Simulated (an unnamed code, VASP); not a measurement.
## Two plane-wave programs on Ba2Ir

File INCAR:

```
  PREC = Accurate
  ENCUT = 520
  EDIFF = 1E-7
  ISMEAR = 0
  SIGMA = 0.1
  LREAL = F
  LASPH = T
  NELM = 60
  ALGO = Fast
  ISIF = 2
  LWAVE = F
  LCHARG = F
  GGA = PE
  NBANDS = 38
```

Contents of KPOINTS:

```
Automatic mesh
0
Gamma
  4 4 4
```

The input POSCAR:

```
Ba2Ir
1.0
    0.0000000000      4.4732381090      4.4732381090
    4.4732381090      0.0000000000      4.4732381090
    4.4732381090      4.4732381090      0.0000000000
Ba Ir
4 2
Direct
    0.6250000000      0.6250000000      0.6250000000
    0.1250000000      0.6250000000      0.6250000000
    0.6250000000      0.6250000000      0.1250000000
    0.6250000000      0.1250000000      0.6250000000
    0.0000000000      0.0000000000      0.0000000000
    0.2500000000      0.2500000000      0.2500000000
```

Input for the unnamed code:

```yaml
crystal:
  lattice:
    - [0.0, 4.473238109, 4.473238109]
    - [4.473238109, 0.0, 4.473238109]
    - [4.473238109, 4.473238109, 0.0]
  atoms:
    - { symbol: Ba, position: [0.625, 0.625, 0.625] }
    - { symbol: Ba, position: [0.125, 0.625, 0.625] }
    - { symbol: Ba, position: [0.625, 0.625, 0.125] }
    - { symbol: Ba, position: [0.625, 0.125, 0.625] }
    - { symbol: Ir, position: [0.0, 0.0, 0.0] }
    - { symbol: Ir, position: [0.25, 0.25, 0.25] }
basis:
  ecutwfc: 420
kpoints:
  mp_grid: { grid: [4, 4, 4] }
hamiltonian:
  xc: pbe
scf:
  occupations: { method: gaussian, width: 0.1 }
  lower_state_search: "off"
output:
  forces: true
  stress: true
  eigenvalues: true
```

Alike in both runs: task single point; functional PBE; k mesh 4 × 4 × 4; occupations gaussian, width 0.1 eV; no spin polarisation.

```csv
,VASP,unnamed code
version,VASP 6.6.1,unnamed code
potentials or method,"VASP PAW PBE potentials, release 64 (Ba_sv, Ir)","scalar-relativistic, plane waves, PAW"
plane-wave cutoff (eV),520,420
valence electrons in the cell,58,74
```

```tsv
	VASP	unnamed code	unnamed code less VASP
gap on the k mesh at the Fermi level (eV)	none	none	-
pressure (GPa)	4.2	2.0	-2.23
```

A gap of «none» marks a metal or a gap that the smearing closes. VASP's potentials hold 58 valence electrons a cell and the unnamed code's 74, so a difference there can come from the potentials and not from the codes.

Spin-orbit coupling is off throughout.

How long it took:

- unnamed code: 4.5 s of wall time on 1 thread of an Arm Neoverse V2, started by `dft run input.yaml --threads 1 --pin off --max-ram 2560MiB --backend cpu --events-out ev --progress --plain --runs-dir out`.

Each run was timed once on a shared host, so it is rough. A run may also have computed things that aren't shown. The unnamed code was a development build.
